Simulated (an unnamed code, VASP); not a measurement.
MoS2 in VASP and in the unnamed code

```
Mo S
1.0
    -3.18558    0.00000    0.00000
    -1.59279   -2.75880    0.00000
    -2.38919   -1.37940   14.51046
Mo S
2 4
Cartesian
  -1.5928 -0.9196 3.6276
  -3.1856 -1.8392 10.8828
  -1.5928 -0.9196 9.3203
  -3.1856 -1.8392 2.0651
  -1.5928 -0.9196 12.4454
  -3.1856 -1.8392 5.1902
```

Alike in both runs: task single point; functional PBE; k mesh 10 × 10 × 2; occupations gaussian, width 0.05 eV; no spin polarisation.

|  | VASP | unnamed code |
| --- | --- | --- |
| version | VASP 6.6.1 | unnamed code |
| potentials or method | VASP PAW PBE potentials, release 64 (Mo_sv, S) | scalar-relativistic, plane waves, PAW |
| plane-wave cutoff (eV) | 500 | 420 |
| valence electrons in the cell | 52 | 52 |

|  | VASP | unnamed code | unnamed code less VASP |
| --- | --- | --- | --- |
| gap on the k mesh at the Fermi level (eV) | 1.55 | 1.53 | -0.013 |
| least direct gap on the mesh (eV) | 1.91 | 1.91 | -0.004 |
| pressure (GPa) | -0.1 | 0.0 | +0.11 |
| traceless stress, the component that is largest in VASP (GPa) | 0.02 | 0.06 | +0.036 |
| rms of the force components (eV/Å) | 0.009 | 0.004 | -0.0052 |

Atom by atom the forces differ by 0.006 eV/Å (rms over components).

Cost of the runs:

- unnamed code: 3.4 s of wall time on 2 threads of a virtual AMD Turin (Zen 5), started by `dft run input.yaml --threads 2 --pin off --max-ram 5120MiB --backend cpu --events-out ev --progress --plain --runs-dir out`.

Each run was timed once on a shared host, so it is rough. A time includes anything else that the run computed. The unnamed code was a development build. These times show the scale of the cost.
